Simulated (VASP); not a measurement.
# Al27P26 (a cell with a defect) in VASP: single point with PBE

Aim: the single point of Al27P26 (a cell with a defect) with PBE.

Program: VASP 6.6.1. These are calculated values, not measurements. Logs are shortened: lines on timing, memory, paths and dates and some standing lists are left out, and cuts for length are marked.

## (1) The cell of the first run

The cell holds a defect, 53 atoms: a = 11.563 Å, b = 11.563 Å, c = 11.563 Å, α = 60.00°, β = 60.00°, γ = 60.00°.

## (2) Single point, PBE, collinear spin (atoms taken out, then relaxed in part)

File INCAR:

```
SYSTEM = Al27P26
PREC     = Accurate       ! precision mode
ENCUT    = 520            ! plane-wave cutoff, eV
EDIFF    = 1E-7           ! SCF threshold, eV
ISMEAR   = -1             ! smearing method
SIGMA    = 0.01           ! smearing width, eV
LREAL    = Auto         
LASPH    = .TRUE.         ! aspherical terms in the spheres
NELM     = 150            ! most SCF steps
ALGO     = Normal         ! electronic algorithm
ISIF     = 2              ! what is computed and relaxed
LWAVE    = .FALSE.        ! write WAVECAR
LCHARG   = .FALSE.        ! write CHGCAR
ISPIN    = 2              ! spin polarisation
MAGMOM   = 0.5 0.5 0 0.5 0 0 0 0 0 0.5 0 0 0 0 0 0 0 0 0 0 0 0 0 0 0 0 0 0 0 0 0 0 0 0 0 0 0 0 0 0 0 0 0 0 0 0 0 0 0 0 0 0 0 ! initial moments
LORBIT   = 11             ! projections on sites
GGA      = PE             ! functional
NBANDS   = 142            ! bands
NELECT   = 209.0        
LUSENCCL = .FALSE.
```

File KPOINTS:

```
Automatic mesh
0
G
  2 2 2
  0 0 0
```

File POSCAR:

```
Al27P26
1.0
    0.0000000000      8.1765000000      8.1765000000
    8.1765000000      0.0000000000      8.1765000000
    8.1765000000      8.1765000000      0.0000000000
Al P
27 26
Direct
   -0.0089939312     -0.0089939312     -0.0089939312
   -0.0089939312     -0.0089939312      0.3603151270
   -0.0009233771     -0.0009233771      0.6675900438
   -0.0089939312      0.3603151270     -0.0089939312
   -0.0029105353      0.3354195435      0.3354195435
   -0.0029105353      0.3354195435      0.6654047817
   -0.0009233771      0.6675900438     -0.0009233771
   -0.0029105353      0.6654047817      0.3354195435
   -0.0009233771      0.6675900438      0.6675900438
    0.3603151270     -0.0089939312     -0.0089939312
    0.3354195435     -0.0029105353      0.3354195435
    0.3354195435     -0.0029105353      0.6654047817
    0.3354195435      0.3354195435     -0.0029105353
    0.3333333333      0.3333333333      0.3333333333
    0.3354195435      0.3354195435      0.6654047817
    0.3354195435      0.6654047817     -0.0029105353
    0.3354195435      0.6654047817      0.3354195435
    0.3336880870      0.6665484154      0.6665484154
    0.6675900438     -0.0009233771     -0.0009233771
    0.6654047817     -0.0029105353      0.3354195435
    0.6675900438     -0.0009233771      0.6675900438
    0.6654047817      0.3354195435     -0.0029105353
    0.6654047817      0.3354195435      0.3354195435
    0.6665484154      0.3336880870      0.6665484154
    0.6675900438      0.6675900438     -0.0009233771
    0.6665484154      0.6665484154      0.3336880870
    0.6665484154      0.6665484154      0.6665484154
    0.0855201255      0.0855201255      0.4150309410
    0.0855201255      0.0855201255      0.7472621414
    0.0855201255      0.4150309410      0.0855201255
    0.0839864803      0.4164489510      0.4164489510
    0.0855201255      0.4150309410      0.7472621414
    0.0855201255      0.7472621414      0.0855201255
    0.0855201255      0.7472621414      0.4150309410
    0.0839462814      0.7497956840      0.7497956840
    0.4150309410      0.0855201255      0.0855201255
    0.4164489510      0.0839864803      0.4164489510
    0.4150309410      0.0855201255      0.7472621414
    0.4164489510      0.4164489510      0.0839864803
    0.4164489510      0.4164489510      0.4164489510
    0.4174058191      0.4174058191      0.7492608476
    0.4150309410      0.7472621414      0.0855201255
    0.4174058191      0.7492608476      0.4174058191
    0.4174058191      0.7492608476      0.7492608476
    0.7472621414      0.0855201255      0.0855201255
    0.7472621414      0.0855201255      0.4150309410
    0.7497956840      0.0839462814      0.7497956840
    0.7472621414      0.4150309410      0.0855201255
    0.7492608476      0.4174058191      0.4174058191
    0.7492608476      0.4174058191      0.7492608476
    0.7497956840      0.7497956840      0.0839462814
    0.7492608476      0.7492608476      0.4174058191
    0.7497956840      0.7497956840      0.7497956840
```

Potentials or basis: VASP PAW PBE potentials, release 64 (Al, P).

Run with:

```
cat potpaw_PBE.64/Al/POTCAR potpaw_PBE.64/P/POTCAR > POTCAR
mpirun -np 1 vasp_std > vasp.out
```

OUTCAR:

```text
SYSTEM = Al27P26
   PREC = Accurate
   ENCUT = 520
   EDIFF = 1E-7
   ISMEAR = -1
   LREAL = Auto
   LASPH = .TRUE.
   NELM = 150
   ISIF = 2
   ISPIN = 2
   LORBIT = 11
   GGA = PE
   NELECT = 209.0

 ion  position               nearest neighbor table
   1  0.991  0.991  0.991-  29 2.32  33 2.32  45 2.32
   2  0.991  0.991  0.360-  28 2.32  34 2.32  46 2.32
   3  0.999  0.999  0.668-  35 2.35  47 2.35  28 2.38  29 2.38
   4  0.991  0.360  0.991-  30 2.32  32 2.32  48 2.32
   5  0.997  0.335  0.335-  49 2.34  31 2.35  28 2.36  30 2.36
   6  0.997  0.335  0.665-  50 2.34  31 2.35  32 2.36  29 2.36
   7  0.999  0.668  0.999-  35 2.35  51 2.35  30 2.38  33 2.38
   8  0.997  0.665  0.335-  52 2.34  31 2.35  34 2.36  33 2.36
   9  0.999  0.668  0.668-  53 2.35  35 2.35  32 2.38  34 2.38
  10  0.360  0.991  0.991-  36 2.32  38 2.32  42 2.32
  11  0.335  0.997  0.335-  43 2.34  37 2.35  28 2.36  36 2.36
  12  0.335  0.997  0.665-  44 2.34  37 2.35  38 2.36  29 2.36
  13  0.335  0.335  0.997-  41 2.34  39 2.35  30 2.36  36 2.36
  14  0.333  0.333  0.333-  31 2.35  37 2.35  39 2.35  40 2.35
  15  0.335  0.335  0.665-  41 2.34  40 2.35  32 2.36  38 2.36
  16  0.335  0.665  0.997-  44 2.34  39 2.35  42 2.36  33 2.36
[... 35 lines left out ...]
  52  0.749  0.749  0.417-   8 2.34  20 2.34  27 2.35  26 2.35
  53  0.750  0.750  0.750-   9 2.35  21 2.35  25 2.35  27 2.36

  LATTYP: Found a face centered cubic cell.
 ALAT       =    16.3530000000

  Lattice vectors:

 A1 = (   0.0000000000,   8.1765000000,   8.1765000000)
 A2 = (   8.1765000000,   0.0000000000,   8.1765000000)
 A3 = (   8.1765000000,   8.1765000000,   0.0000000000)

Analysis of symmetry for initial positions (statically):
=====================================================================
 Subroutine PRICEL returns:
 Original cell was already a primitive cell.

 Routine SETGRP: Setting up the symmetry group for a
 face centered cubic supercell.

 Subroutine GETGRP returns: Found 24 space group operations
 (whereof  6 operations were pure point group operations)
 out of a pool of 48 trial point group operations.

The static configuration has the point symmetry C_3v.
 The point group associated with its full space group is T_d .

Analysis of symmetry for dynamics (positions and initial velocities):
=====================================================================
 Subroutine PRICEL returns:
 Original cell was already a primitive cell.

 Routine SETGRP: Setting up the symmetry group for a
 face centered cubic supercell.

 Subroutine GETGRP returns: Found 24 space group operations
 (whereof  6 operations were pure point group operations)
 out of a pool of 48 trial point group operations.

The dynamic configuration has the point symmetry C_3v.
 The point group associated with its full space group is T_d .

Analysis of structural, dynamic, and magnetic symmetry:
=====================================================================
 Subroutine PRICEL returns:
 Original cell was already a primitive cell.

 Routine SETGRP: Setting up the symmetry group for a
 face centered cubic supercell.

 Subroutine GETGRP returns: Found 24 space group operations
 (whereof  6 operations were pure point group operations)
 out of a pool of 48 trial point group operations.

The overall configuration has the point symmetry C_3v.
 The point group associated with its full space group is T_d .

 Subroutine INISYM returns: Found 24 space group operations
 (whereof  6 operations are pure point group operations),
 and found     1 'primitive' translations

----------------------------------------------------------------------------------------

                                     Primitive cell

  volume of cell :    1093.2823

  direct lattice vectors                    reciprocal lattice vectors
     0.000000000  8.176500000  8.176500000    -0.061150859  0.061150859  0.061150859
     8.176500000  0.000000000  8.176500000     0.061150859 -0.061150859  0.061150859
     8.176500000  8.176500000  0.000000000     0.061150859  0.061150859 -0.061150859

  length of vectors
[... 162 lines left out ...]
   EDIFF  = 0.1E-06   stopping-criterion for ELM
   LREAL  =      T    real-space projection
   EDIFFG = 0.1E-05   stopping-criterion for IOM
   NSW    =      0    number of steps for IOM
   IBRION =     -1    ionic relax: 0-MD 1-quasi-New 2-CG
   NFREE  =      0    steps in history (QN), initial steepest desc. (CG)
   ISIF   =      2    stress and relaxation
   ISYM   =      2    0-nonsym 1-usesym 2-fastsym
   POTIM  = 0.5000    time-step for ionic-motion
   TEBEG  =    0.0;   TEEND  =   0.0 temperature during run
   PSTRESS=    0.0 pullay stress
   NELECT =     209.0000    total number of electrons
   NUPDOWN=      -1.0000    fix difference up-down
   EMIN   =  10.00;   EMAX   =-10.00  energy-range for DOS
   EFERMI =   0.00;   METHOD = LEGACY
   ISMEAR =    -1;   SIGMA  =   0.01  broadening in eV -4-tet -1-fermi 0-gaus
   EFERMI_NEDOS =   21; number of points for ismear=-14 and -15
   IALGO  =     38    algorithm
   IMIX   =      4    mixing-type and parameters
     AMIX     =   0.40;   BMIX     =  1.00
     AMIX_MAG =   1.60;   BMIX_MAG =  1.00
  volume/ion in A,a.u.               =      20.63       139.20
  Fermi-wavevector in a.u.,A,eV,Ry     =   0.943075  1.782153 12.100887  0.889390
  Thomas-Fermi vector in A             =   2.070747
   LORBIT       =     11    0 simple, 1 ext, 2 COOP (PROOUT), +10 PAW based schemes
   GGA     = PE    functional components
   LHFCALC =     F    Hartree Fock is set to
   AEXX    =    0.0000 exact exchange contribution
   IVDW    =     0    specifies the selected vdW correction
   LEPSILON=     F    determine dielectric tensor
   LRPA    =     F    only Hartree local field effects (RPA)
 spin polarized calculation
  energy-cutoff  :      520.00
  volume of cell :     1093.28
 maximum number of plane-waves:     29603
 NGX is ok and might be reduce to    90

 number of electron     208.9999995 magnetization       0.7499878

 Free energy of the ion-electron system (eV)
  ---------------------------------------------------
  ext. energy  EPLUGINS =         0.00000000
  ---------------------------------------------------
  free energy    TOTEN  =      -280.82445270 eV

  energy without entropy =     -280.82206578  energy(sigma->0) =     -280.82325924

 E-fermi :   4.9909     XC(G=0):  -9.0965

 val. band max:        4.9839409689   @ k =   0.5000   0.5000   0.0000
 cond. band min:       5.2561095034   @ k =   0.5000   0.0000   0.0000
 fundamental gap:      0.2721685346
 Fermi energy:         4.9908724407

 spin component 1

 k-point     1 :       0.0000    0.0000    0.0000
  band No.  band energies     occupation
      1      -7.0301      1.00000
      2      -6.0221      1.00000
      3      -6.0221      1.00000
      4      -6.0221      1.00000
      5      -5.9776      1.00000
      6      -5.9776      1.00000
[... 346 lines left out ...]
    115       7.8541      0.00000
    116       7.8576      0.00000
 Fermi energy:         4.9908724407

 spin component 2

 k-point     1 :       0.0000    0.0000    0.0000
  band No.  band energies     occupation
      1      -7.0234      1.00000
      2      -6.0124      1.00000
      3      -6.0124      1.00000
      4      -6.0124      1.00000
      5      -5.9712      1.00000
      6      -5.9712      1.00000
[... 346 lines left out ...]
    115       7.8592      0.00000
    116       7.8660      0.00000
 [bands above 116 left out]

------------------------ aborting loop because EDIFF is reached ----------------------------------------

  FORCE on cell =-STRESS in cart. coord.  units (eV):
  Direction    XX          YY          ZZ          XY          YZ          ZX
  --------------------------------------------------------------------------------------
  -------------------------------------------------------------------------------------
  Total        2.0720518      2.0720518      2.0720518     -0.0000000      0.0000000      0.0000000
  in kB        3.0365391      3.0365391      3.0365391     -0.0000000      0.0000000      0.0000000
  external PRESSURE =       3.0365391 kB  Pullay stress =       0.0000000 kB

 VOLUME and BASIS-vectors are now :
 -----------------------------------------------------------------------------
  energy-cutoff  :      520.00
  volume of cell :     1093.28
      direct lattice vectors                 reciprocal lattice vectors
     0.000000000  8.176500000  8.176500000    -0.061150859  0.061150859  0.061150859
     8.176500000  0.000000000  8.176500000     0.061150859 -0.061150859  0.061150859
     8.176500000  8.176500000  0.000000000     0.061150859  0.061150859 -0.061150859

 POSITION                                       TOTAL-FORCE (eV/Angst)
 -----------------------------------------------------------------------------------
     16.20592     16.20592     16.20592        -0.008136     -0.008136     -0.008136
     11.04908     11.04908     16.20592         0.008136      0.008136     -0.008136
     13.62750     13.62750     16.33790        -0.000000     -0.000000     -0.010454
     11.04908     16.20592     11.04908         0.008136     -0.008136      0.008136
      5.48512     10.89526     10.89526        -0.000325      0.001013      0.001013
      8.18324     13.59338     10.89526        -0.001013      0.000325      0.001013
[... 45 lines left out ...]
      9.53925      9.53925     12.25266         0.000000     -0.000000     -0.000047
     12.26141     12.26141     12.26141        -0.001168     -0.001168     -0.001168
 -----------------------------------------------------------------------------------
    total drift:                               -0.000004     -0.000004     -0.000004

  FREE ENERGIE OF THE ION-ELECTRON SYSTEM (eV)
  ---------------------------------------------------
  free  energy   TOTEN  =      -280.8244527048 eV

  energy  without entropy=     -280.8220657765  energy(sigma->0) =     -280.82325924

 total charge

# of ion       s       p       d       tot
------------------------------------------
    1        0.420   0.351   0.000   0.771
    2        0.420   0.351   0.000   0.771
    3        0.393   0.378   0.000   0.771
    4        0.420   0.351   0.000   0.771
    5        0.393   0.387   0.000   0.780
    6        0.393   0.387   0.000   0.780
[... 45 lines left out ...]
   52        1.007   1.605   0.000   2.612
   53        1.008   1.597   0.000   2.605
--------------------------------------------------
tot         36.959  51.717   0.000  88.676

 magnetization (x)

# of ion       s       p       d       tot
------------------------------------------
    1        0.003   0.016   0.000   0.019
    2        0.003   0.016   0.000   0.019
    3        0.001   0.001   0.000   0.002
    4        0.003   0.016   0.000   0.019
    5        0.000   0.000   0.000   0.000
    6        0.000   0.000   0.000   0.000
[... 45 lines left out ...]
   52        0.000   0.000   0.000   0.000
   53        0.000  -0.000   0.000  -0.000
--------------------------------------------------
tot          0.022   0.121   0.000   0.144
```

Run time: 95 s. Hardware: 1 × NVIDIA H100 80GB with 1 thread of Intel Xeon 8481C, shared host; peak memory 2.2 GiB.

What came out:

- Free energy: -280.8245 eV
- Largest force: 0.014 eV/Å
- Net moment: 0.75 μB per cell
- Valence electrons inside the program's atomic spheres: Al 0.77, 0.78 (each value once); P 2.60, 2.61 (each value once)

Forces in eV/Å, atoms in the order of the input:
```
Al  -0.008 -0.008 -0.008
Al   0.008  0.008 -0.008
Al   0.000  0.000 -0.010
Al   0.008 -0.008  0.008
Al   0.000  0.001  0.001
Al  -0.001  0.000  0.001
Al   0.000 -0.010  0.000
Al  -0.001  0.001  0.000
Al   0.010  0.000  0.000
Al  -0.008  0.008  0.008
Al   0.001  0.000  0.001
Al   0.000 -0.001  0.001
Al   0.001  0.001  0.000
Al   0.000  0.000  0.000
Al  -0.001 -0.001  0.000
Al   0.000  0.001 -0.001
Al  -0.001  0.000 -0.001
Al   0.000  0.000  0.000
Al  -0.010  0.000  0.000
Al   0.001 -0.001  0.000
Al   0.000  0.010  0.000
Al   0.001  0.000 -0.001
Al   0.000 -0.001 -0.001
Al   0.000  0.000  0.000
Al   0.000  0.000  0.010
Al   0.000  0.000  0.000
Al   0.000  0.000  0.000
P   -0.003 -0.003 -0.007
P    0.003  0.003 -0.007
P   -0.003 -0.007 -0.003
P    0.001 -0.001 -0.001
P    0.007  0.003 -0.003
P    0.003 -0.007  0.003
P    0.007 -0.003  0.003
P   -0.001  0.001  0.001
P   -0.007 -0.003 -0.003
P   -0.001  0.001 -0.001
P    0.003  0.007 -0.003
P   -0.001 -0.001  0.001
P    0.001  0.001  0.001
P    0.000  0.000  0.000
P    0.003 -0.003  0.007
P    0.000  0.000  0.000
P    0.000  0.000  0.000
P   -0.007  0.003  0.003
P   -0.003  0.007  0.003
P    0.001 -0.001  0.001
P   -0.003  0.003  0.007
P    0.000  0.000  0.000
P    0.000  0.000  0.000
P    0.001  0.001 -0.001
P    0.000  0.000  0.000
P   -0.001 -0.001 -0.001
```

Levels at points of the mesh, in eV from the Fermi level:
Spin up:
| k point | band 102 | band 103 | band 104 | band 105 | band 106 | band 107 | band 108 | band 109 |
| --- | --- | --- | --- | --- | --- | --- | --- | --- |
| (0.00, 0.00, 0.00) | -0.80 | -0.61 | -0.61 | -0.61 | 1.64 | 1.64 | 1.64 | 1.72 |
| (0.50, 0.00, 0.00) | -0.94 | -0.76 | -0.76 | -0.20 | 1.04 | 1.62 | 1.62 | 1.82 |
| (0.50, 0.50, 0.00) | -0.94 | -0.90 | -0.82 | -0.01 | 0.97 | 1.21 | 1.66 | 1.66 |
Spin down:
```csv
k point,band 100,band 101,band 102,band 103,band 104,band 105,band 106,band 107,band 108,band 109
"(0.00, 0.00, 0.00)",-1.10,-1.10,-0.60,-0.60,-0.60,-0.29,1.69,1.69,1.69,1.75
"(0.50, 0.00, 0.00)",-1.30,-0.93,-0.93,-0.75,-0.75,0.27,1.26,1.69,1.69,1.86
"(0.50, 0.50, 0.00)",-1.28,-0.94,-0.94,-0.90,-0.81,0.45,1.21,1.28,1.87,1.87
```

Caveat: the cell carries a net charge on a neutralising background, which shifts energy and pressure; the cell differs from its parent crystal (atoms taken out, then relaxed in part); the cell is charged against a uniform background, so pressure and absolute levels hang on convention.
